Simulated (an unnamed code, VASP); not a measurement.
# One calculation of BN, two programs

```xyz
2
Lattice="0.0000 1.7899 1.7899 1.7899 0.0000 1.7899 1.7899 1.7899 0.0000" Properties=species:S:1:pos:R:3 pbc="T T T"
B     0.0000    0.0000    0.0000
N     0.8950    0.8950    0.8950
```

Alike in both runs: functional LDA; k mesh 12 × 12 × 12; occupations fermi-dirac, width 0.02 eV; no spin polarisation.

The unnamed code relaxed the structure, and its values are those at the end. VASP's run is a single point on that final structure, the one shown.

|  | VASP | unnamed code |
| --- | --- | --- |
| version | VASP 6.6.1 | unnamed code |
| potentials or method | VASP PAW LDA potentials, release 64 (B_h, N_h), cutoff 910 eV | PAW plane waves |
| valence electrons in the cell | 8 | 8 |

|  | VASP | unnamed code | unnamed code less VASP |
| --- | --- | --- | --- |
| gap on the k mesh at the Fermi level (eV) | 4.38 | 4.39 | +0.007 |

LDA's correlation is that of Perdew and Zunger in VASP and of Perdew and Wang (1992) in the unnamed code.

Noted on VASP's run: the cutoff is short for stress, so the pressure is rough.

Run times:

- unnamed code: 4.8 s of wall time on 2 threads of an Intel Xeon Platinum 8488C (Sapphire Rapids), started by `dft run input.yaml --threads 2 --pin off --max-ram 5632MiB --backend cpu --events-out ev --progress --plain --runs-dir out`.

Each time is that of a single run on a host shared with other jobs, which can slow it. The unnamed code's time covers its whole relaxation, of 7 steps. The unnamed code was a development build.
